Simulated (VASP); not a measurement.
# Pr2SbSe2 (P-3m1) in VASP: relaxation of cell and atoms with PBE

Aim: the relaxation of cell and atoms of Pr2SbSe2 with PBE.

All numbers are computed with VASP 6.6.1; they aren't measurements. Logs are shortened: lines on timing, memory, paths and dates and some standing lists are left out, and cuts for length are marked.

## 1. The cell of the first run

It takes space group P-3m1 (No. 164, trigonal). Conventional cell: a = 4.810 Å, b = 4.810 Å, c = 7.930 Å, α = 90.00°, β = 90.00°, γ = 120.00°. Pr (site symmetry 3m) has 4 Se at 2.93 to 3.10 Å and 3 Sb at 3.39 Å within 3.9 Å. Within 4.5 Å of Sb (site symmetry -3m) lie 6 Pr at 3.39 Å and 6 Se at 4.01 Å. Within 4.1 Å of Se (site symmetry 3m) lie 4 Pr at 2.93 to 3.10 Å and 3 Se at 3.52 Å and 3 Sb at 4.01 Å.

The cell was generated, and may not be a known phase.

## 2. Relaxation of cell and atoms, PBE

The input, INCAR:

```
SYSTEM = Pr2SbSe2
PREC     = Accurate       ! precision mode
ENCUT    = 500            ! plane-wave cutoff, eV
EDIFF    = 1E-7           ! SCF threshold, eV
ISMEAR   = 0              ! smearing method
SIGMA    = 0.1            ! smearing width, eV
LREAL    = .FALSE.        ! projectors in reciprocal space
LASPH    = .TRUE.         ! aspherical terms in the spheres
NELM     = 200            ! most SCF steps
ALGO     = Normal         ! electronic algorithm
ISIF     = 3              ! what is computed and relaxed
LWAVE    = .FALSE.        ! write WAVECAR
LCHARG   = .FALSE.        ! write CHGCAR
GGA      = PE             ! functional
IBRION   = 2              ! ionic algorithm
NSW      = 100            ! ionic steps
EDIFFG   = -0.01          ! ionic threshold
GGA_COMPAT= .FALSE.      
NELMIN   = 4            
LMAXMIX  = 6              ! l up to which the mixer works
```

The input, KPOINTS:

```
regular mesh
0
G
  12 12 6
  0 0 0
```

The input, POSCAR:

```
Pr2SbSe2
1.0
    4.8101602743      0.0000000000      0.0000000000
   -2.4050801371      4.1657209938      0.0000000000
    0.0000000000      0.0000000000      7.9297735749
Pr Sb Se
2 1 2
Direct
    0.3333333333      0.6666666667      0.2456691925
    0.6666666667      0.3333333333      0.7543308075
    0.0000000000      0.0000000000      0.0000000000
    0.6666666667      0.3333333333      0.3639871967
    0.3333333333      0.6666666667      0.6360128033
```

Potentials or basis: VASP PAW PBE potentials, release 64 (Pr_3, Sb, Se), 4f in core.

Command:

```bash
> cat potpaw_PBE.64/Pr_3/POTCAR potpaw_PBE.64/Sb/POTCAR potpaw_PBE.64/Se/POTCAR > POTCAR
> mpirun -np 1 vasp_std > vasp.out
```

OUTCAR:

```text
SYSTEM = Pr2SbSe2
   PREC = Accurate
   ENCUT = 500
   EDIFF = 1E-7
   ISMEAR = 0
   LREAL = .FALSE.
   LASPH = .TRUE.
   NELM = 200
   ISIF = 3
   GGA = PE
   IBRION = 2
   NSW = 100
   EDIFFG = -0.01
   NELMIN = 4

 ion  position               nearest neighbor table
   1  0.333  0.667  0.246-   4 2.93   4 2.93   4 2.93   5 3.10   3 3.39   3 3.39   3 3.39
   2  0.667  0.333  0.754-   5 2.93   5 2.93   5 2.93   4 3.10   3 3.39   3 3.39   3 3.39
   3  0.000  0.000  0.000-   1 3.39   2 3.39   1 3.39   2 3.39   2 3.39   1 3.39
   4  0.667  0.333  0.364-   1 2.93   1 2.93   1 2.93   2 3.10
   5  0.333  0.667  0.636-   2 2.93   2 2.93   2 2.93   1 3.10

  LATTYP: Found a hexagonal cell.
 ALAT       =     4.8101602743
 C/A-ratio  =     1.6485466435

  Lattice vectors:

 A1 = (   4.8101602743,   0.0000000000,   0.0000000000)
 A2 = (  -2.4050801371,   4.1657209938,   0.0000000000)
 A3 = (   0.0000000000,   0.0000000000,   7.9297735749)

Analysis of symmetry for initial positions (statically):
=====================================================================
 Subroutine PRICEL returns:
 Original cell was already a primitive cell.

 Routine SETGRP: Setting up the symmetry group for a
 hexagonal supercell.

 Subroutine GETGRP returns: Found 12 space group operations
 (whereof 12 operations were pure point group operations)
 out of a pool of 24 trial point group operations.

The static configuration has the point symmetry D_3d.

Analysis of symmetry for dynamics (positions and initial velocities):
=====================================================================
 Subroutine PRICEL returns:
 Original cell was already a primitive cell.

 Routine SETGRP: Setting up the symmetry group for a
 hexagonal supercell.

 Subroutine GETGRP returns: Found 12 space group operations
 (whereof 12 operations were pure point group operations)
 out of a pool of 24 trial point group operations.

The dynamic configuration has the point symmetry D_3d.

 Subroutine INISYM returns: Found 12 space group operations
 (whereof 12 operations are pure point group operations),
 and found     1 'primitive' translations

----------------------------------------------------------------------------------------

                                     Primitive cell

  volume of cell :     158.8951

  direct lattice vectors                    reciprocal lattice vectors
     4.810160274  0.000000000  0.000000000     0.207893281  0.120027242  0.000000000
    -2.405080137  4.165720994  0.000000000     0.000000000  0.240054483  0.000000000
     0.000000000  0.000000000  7.929773575     0.000000000  0.000000000  0.126107006

  length of vectors
     4.810160274  4.810160274  7.929773575     0.240054483  0.240054483  0.126107006

  position of ions in fractional coordinates (direct lattice)
     0.333333333  0.666666667  0.245669193
     0.666666667  0.333333333  0.754330807
     0.000000000  0.000000000  0.000000000
     0.666666667  0.333333333  0.363987197
     0.333333333  0.666666667  0.636012803

  ion indices of the primitive-cell ions
   primitive index   ion index
                 1           1
                 2           2
                 3           3
                 4           4
                 5           5

----------------------------------------------------------------------------------------

 KPOINTS: regular mesh

Automatic generation of k-mesh.
 Grid dimensions read from file:
 generate k-points for:   12   12    6

 Generating k-lattice:

  Cartesian coordinates                     Fractional coordinates (reciprocal lattice)
     0.017324440  0.010002270  0.000000000     0.083333333  0.000000000  0.000000000
     0.000000000  0.020004540  0.000000000     0.000000000  0.083333333  0.000000000
     0.000000000  0.000000000  0.021017834     0.000000000  0.000000000  0.166666667

  Length of vectors
     0.020004540  0.020004540  0.021017834

  Shift w.r.t. Gamma in fractional coordinates (k-lattice)
     0.000000000  0.000000000  0.000000000

 Subroutine IBZKPT returns following result:
 ===========================================

 Found    100 irreducible k-points:

 Following reciprocal coordinates:
            Coordinates               Weight
  0.000000  0.000000  0.000000      1.000000
  0.083333  0.000000  0.000000      6.000000
  0.166667  0.000000  0.000000      6.000000
  0.250000  0.000000  0.000000      6.000000
  0.333333  0.000000  0.000000      6.000000
  0.416667  0.000000  0.000000      6.000000
[... 16 lines left out ...]
  0.166667  0.000000  0.166667      6.000000
  0.000000  0.166667  0.166667      6.000000
 [... further k-points ...]
   k-points           NKPTS =    100   k-points in BZ     NKDIM =    100   number of bands    NBANDS=     23
   number of dos      NEDOS =    301   number of ions     NIONS =      5
   total plane-waves  NPLWV =  77760
   dimension x,y,z NGX =    36 NGY =   36 NGZ =   60
   dimension x,y,z NGXF=    72 NGYF=   72 NGZF=  120
   ions per type =               2   1   2
   NGX,Y,Z   is equivalent  to a cutoff of  12.44, 12.44, 12.58 a.u.
   NGXF,Y,Z  is equivalent  to a cutoff of  24.88, 24.88, 25.16 a.u.
 SYSTEM =  Pr2SbSe2
   PREC   = accura    normal or accurate (medium, high low for compatibility)
   ISTART =      0    job   : 0-new  1-cont  2-samecut
   ICHARG =      2    charge: 1-file 2-atom 10-const
   ISPIN  =      1    spin polarized calculation?
   LNONCOLLINEAR =      F non collinear calculations
   LSORBIT =      F    spin-orbit coupling
   LASPH  =      T    aspherical Exc in radial PAW
   ENCUT  =  500.0 eV  36.75 Ry    6.06 a.u.   8.77  8.77 14.46*2*pi/ulx,y,z
   NELM   =    200;   NELMIN=  4; NELMDL= -5     # of ELM steps
   EDIFF  = 0.1E-06   stopping-criterion for ELM
   LREAL  =      F    real-space projection
   EDIFFG = -.1E-01   stopping-criterion for IOM
   NSW    =    100    number of steps for IOM
   IBRION =      2    ionic relax: 0-MD 1-quasi-New 2-CG
   NFREE  =      1    steps in history (QN), initial steepest desc. (CG)
   ISIF   =      3    stress and relaxation
   ISYM   =      2    0-nonsym 1-usesym 2-fastsym
   POTIM  = 0.5000    time-step for ionic-motion
   TEBEG  =    0.0;   TEEND  =   0.0 temperature during run
   PSTRESS=    0.0 pullay stress
   NELECT =      39.0000    total number of electrons
   NUPDOWN=      -1.0000    fix difference up-down
   EMIN   =  10.00;   EMAX   =-10.00  energy-range for DOS
   EFERMI =   0.00;   METHOD = LEGACY
   ISMEAR =     0;   SIGMA  =   0.10  broadening in eV -4-tet -1-fermi 0-gaus
   EFERMI_NEDOS =   21; number of points for ismear=-14 and -15
   IALGO  =     38    algorithm
   IMIX   =      4    mixing-type and parameters
     AMIX     =   0.40;   BMIX     =  1.00
     AMIX_MAG =   1.60;   BMIX_MAG =  1.00
  volume/ion in A,a.u.               =      31.78       214.46
  Fermi-wavevector in a.u.,A,eV,Ry     =   1.025005  1.936980 14.294774  1.050636
  Thomas-Fermi vector in A             =   2.158823
   LORBIT       =      0    0 simple, 1 ext, 2 COOP (PROOUT), +10 PAW based schemes
   GGA     = PE    functional components
   LHFCALC =     F    Hartree Fock is set to
   AEXX    =    0.0000 exact exchange contribution
   IVDW    =     0    specifies the selected vdW correction
   LEPSILON=     F    determine dielectric tensor
   LRPA    =     F    only Hartree local field effects (RPA)
 conjugate gradient relaxation of ions
 non-spin polarized calculation
 Gauss-broadening in eV      SIGMA  =   0.10
  energy-cutoff  :      500.00
  volume of cell :      158.90
 maximum number of plane-waves:      4096
   NGX = 17   NGY = 17   NGZ = 29

--------------------------------------- Ionic step        1  -------------------------------------------

 number of electron      39.0000002 magnetization

 Free energy of the ion-electron system (eV)
  ---------------------------------------------------
  ext. energy  EPLUGINS =         0.00000000
  ---------------------------------------------------
  free energy    TOTEN  =       -27.41287097 eV

  energy without entropy =      -27.39844840  energy(sigma->0) =      -27.40565968

------------------------ aborting loop because EDIFF is reached ----------------------------------------

  FORCE on cell =-STRESS in cart. coord.  units (eV):
  Direction    XX          YY          ZZ          XY          YZ          ZX
  --------------------------------------------------------------------------------------
  -------------------------------------------------------------------------------------
  Total        0.0776368      0.0776368      0.0431566      0.0000000      0.0000000     -0.0000000
  in kB        0.7828301      0.7828301      0.4351581      0.0000000      0.0000000     -0.0000000
  external PRESSURE =       0.6669394 kB  Pullay stress =       0.0000000 kB

 VOLUME and BASIS-vectors are now :
 -----------------------------------------------------------------------------
  energy-cutoff  :      500.00
  volume of cell :      158.90
      direct lattice vectors                 reciprocal lattice vectors
     4.810160274  0.000000000  0.000000000     0.207893281  0.120027242  0.000000000
    -2.405080137  4.165720994  0.000000000     0.000000000  0.240054483  0.000000000
     0.000000000  0.000000000  7.929773575     0.000000000  0.000000000  0.126107006
[... 196 lines left out ...]
 POSITION                                       TOTAL-FORCE (eV/Angst)
 -----------------------------------------------------------------------------------
     -0.00000      2.78148      1.95505        -0.000000      0.000000      0.000044
      2.40883      1.39074      5.97266         0.000000     -0.000000     -0.000044
      2.40883      4.17222     -0.00000         0.000000      0.000000     -0.000000
      2.40883      1.39074      2.87560        -0.000000      0.000000      0.004051
     -0.00000      2.78148      5.05212         0.000000     -0.000000     -0.004051
 -----------------------------------------------------------------------------------
    total drift:                                0.000000      0.000000     -0.000000

  FREE ENERGIE OF THE ION-ELECTRON SYSTEM (eV)
  ---------------------------------------------------
  free  energy   TOTEN  =       -27.4134613547 eV

  energy  without entropy=      -27.3990167104  energy(sigma->0) =      -27.40623903

--------------------------------------- Ionic step        7  -------------------------------------------

 number of electron      39.0000002 magnetization

 Free energy of the ion-electron system (eV)
  ---------------------------------------------------
  ext. energy  EPLUGINS =         0.00000000
  ---------------------------------------------------
  free energy    TOTEN  =       -27.41348696 eV

  energy without entropy =      -27.39902781  energy(sigma->0) =      -27.40625738

 E-fermi :   3.1821     XC(G=0):  -9.1405

 val. band max:        3.1746177824   @ k =   0.1667   0.1667   0.5000
 cond. band min:       3.1848134651   @ k =  -0.0833   0.2500   0.1667
 fundamental gap:      0.0101956827
 Fermi energy:         3.1820597500

 k-point     1 :       0.0000    0.0000    0.0000
  band No.  band energies     occupation
      1     -32.9693      2.00000
      2     -32.9642      2.00000
      3     -15.0507      2.00000
      4     -14.9084      2.00000
      5     -14.9084      2.00000
      6     -14.8937      2.00000
[... 15 lines left out ...]
     22       4.9092      0.00000
     23       5.4382      0.00000
[... 575 lines left out ...]
      1     -32.9676      2.00000
      2     -32.9637      2.00000
      3     -15.0350      2.00000
      4     -14.9526      2.00000
      5     -14.9298      2.00000
      6     -14.9150      2.00000
[... 15 lines left out ...]
     22       5.5213      0.00000
     23       5.7156      0.00000

 [... further k-points ...]
[... 5 lines left out ...]
  --------------------------------------------------------------------------------------
  -------------------------------------------------------------------------------------
  Total        0.0174811      0.0174811     -0.0322193      0.0000000     -0.0000000      0.0000000
  in kB        0.1758536      0.1758536     -0.3241149      0.0000000     -0.0000000      0.0000000
  external PRESSURE =       0.0091974 kB  Pullay stress =       0.0000000 kB

 VOLUME and BASIS-vectors are now :
 -----------------------------------------------------------------------------
  energy-cutoff  :      500.00
  volume of cell :      159.27
      direct lattice vectors                 reciprocal lattice vectors
     4.817589878  0.000000000 -0.000000000     0.207572671  0.119842138  0.000000000
    -2.408794939  4.172155219  0.000000000    -0.000000000  0.239684275 -0.000000000
    -0.000000000  0.000000000  7.923865430     0.000000000 -0.000000000  0.126201033

 POSITION                                       TOTAL-FORCE (eV/Angst)
 -----------------------------------------------------------------------------------
     -0.00000      2.78144      1.95404         0.000000     -0.000000     -0.001467
      2.40879      1.39072      5.96983        -0.000000      0.000000      0.001467
     -0.00000      0.00000      7.92387        -0.000000     -0.000000      0.000000
      2.40879      1.39072      2.87444        -0.000000      0.000000      0.001664
     -0.00000      2.78144      5.04942         0.000000     -0.000000     -0.001664
 -----------------------------------------------------------------------------------
    total drift:                               -0.000000      0.000000      0.000000

  FREE ENERGIE OF THE ION-ELECTRON SYSTEM (eV)
  ---------------------------------------------------
  free  energy   TOTEN  =       -27.4134869612 eV

  energy  without entropy=      -27.3990278080  energy(sigma->0) =      -27.40625738

 reached required accuracy - stopping structural energy minimisation
```

Run time: 23 min. Hardware: 1 thread of Intel Xeon Platinum 8488C (Sapphire Rapids), shared host; peak memory 0.56 GiB.

What came out:

```
Free energy                           : -27.4135 eV
Relaxed volume                        : 31.85 Å³/atom
Relaxed cell                          : a = 4.818 Å, b = 4.818 Å, c = 7.924 Å, α = 90.00°, β = 90.00°, γ = 120.00°
Space group after relaxing (to 0.1 Å) : P-3m1 (No. 164)
Energy gained by relaxing             : 0.1 meV/atom
Ionic steps                           : 7
Pressure after relaxing               : 0.0 GPa
Band gap on the k mesh                : zero (an odd number of electrons rules out a gap without spin polarisation)
```

The path:
```
step  energy change (eV)  largest force (eV/Å)  pressure (GPa)  volume (Å³)
   1              0.0000                0.0344            0.07       158.90
   2             -0.0002                0.0299           -0.03       159.20
   3             -0.0002                0.0269           -0.09       159.40
   4             -0.0004                0.0206           -0.07       159.39
   5             -0.0006                0.0046           -0.03       159.36
   6             -0.0006                0.0041           -0.02       159.35
   7             -0.0006                0.0017            0.00       159.27
```

Final structure:
```yaml
crystal:
  lattice:
    - [4.81759, 0.00000, 0.00000]
    - [-2.40879, 4.17216, 0.00000]
    - [0.00000, 0.00000, 7.92387]
  atoms:
    - { symbol: Pr, position: [0.33333, 0.66667, 0.24660] }
    - { symbol: Pr, position: [0.66667, 0.33333, 0.75340] }
    - { symbol: Sb, position: [0.00000, 0.00000, 0.00000] }
    - { symbol: Se, position: [0.66667, 0.33333, 0.36276] }
    - { symbol: Se, position: [0.33333, 0.66667, 0.63724] }
```

Caveat: spin-orbit coupling is left out, which moves the levels of the heavy elements; the 4f electrons are frozen in the core, so they carry no moment and show no levels; the run has no spin polarisation. Spin polarisation is off, so any magnetic state and its effect on volume and gap are missing.
